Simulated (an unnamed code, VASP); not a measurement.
## One calculation of H2Os, two programs

INCAR

```
SYSTEM = H2Os
ALGO = Normal ; EDIFF = 1E-6
EDIFFG = -0.04 ; ENCUT = 600
GGA = PE ; IBRION = 2
ISIF = 3 ; ISMEAR = 0
LASPH = .True. ; LCHARG = .False.
LREAL = .False. ; LWAVE = .False.
NELM = 100 ; NSW = 90
PREC = Accurate ; SIGMA = 0.1
```

Contents of KPOINTS:

```
k-points
0
Gamma
  6 6 6
  0 0 0
```

The input POSCAR:

```
H2Os
1.0
    2.5668543557      0.0000000000      0.0000000000
    0.0000000000      2.5668543557      0.0000000000
    0.0000000000      0.0000000000      3.5281517585
H Os
2 1
Direct
    0.5000000000      0.5000000000      0.5000000000
    0.0000000000      0.0000000000      0.5000000000
    0.0000000000      0.0000000000      0.0000000000
```

Input for the unnamed code:

```yaml
crystal:
  lattice:
    - [2.5668543557, 0.0, 0.0]
    - [0.0, 2.5668543557, 0.0]
    - [0.0, 0.0, 3.5281517585]
  atoms:
    - { symbol: H, position: [0.5, 0.5, 0.5] }
    - { symbol: H, position: [0.0, 0.0, 0.5] }
    - { symbol: Os, position: [0.0, 0.0, 0.0] }
basis:
  ecutwfc: 420
kpoints:
  mp_grid: { grid: [6, 6, 6] }
hamiltonian:
  xc: pbe
scf:
  occupations: { method: gaussian, width: 0.1 }
  lower_state_search: "off"
output:
  forces: true
  stress: true
  eigenvalues: true
relax:
  adjacent_minimum: "off"
  f_tol: 0.04
  max_steps: 70
  cell: { stress_tol: 0.4 }
```

Alike in both runs: task relaxation of cell and atoms; functional PBE; k mesh 6 × 6 × 6; occupations gaussian, width 0.1 eV; no spin polarisation.

|  | VASP | unnamed code |
| --- | --- | --- |
| version | VASP 6.6.1 | unnamed code |
| potentials or method | VASP PAW PBE potentials, release 64 (H, Os) | scalar-relativistic, plane waves, PAW |
| plane-wave cutoff (eV) | 600 | 420 |
| valence electrons in the cell | 10 | 18 |

```csv
,VASP,unnamed code,unnamed code less VASP
"gap on the k mesh at the Fermi level, each at its own relaxed structure (eV)",none,none,-
relaxed volume (Å³/atom),7.76,7.73,-0.033
relaxed length of the cell vector where the two differ most in proportion (Å),3.502,3.488,-0.0148
```

A gap of «none» marks a metal or a gap that the smearing closes. VASP's potentials hold 10 valence electrons a cell and the unnamed code's 18, so a difference there can come from the potentials and not from the codes.

The k mesh is coarse, so the values compare programs but aren't converged. Spin-orbit coupling is off throughout.

Time and hardware:

|  | unnamed code | VASP |
| --- | --- | --- |
| wall time | 3 s | not given |
| run on | 1 thread | 1 core |
| processor | Arm Neoverse V2 | Intel Xeon 6975P-C (Granite Rapids) |
| launch command | `dft run input.yaml --threads 1 --pin off --max-ram 2560MiB --backend cpu --events-out ev --progress --plain --runs-dir out` | `mpirun -np 1 vasp_std > vasp.out` |

Each time is that of a single run on a host shared with other jobs, which can slow it. The unnamed code's time covers its whole relaxation, of 4 steps. The unnamed code was a development build. These times show the scale of the cost.
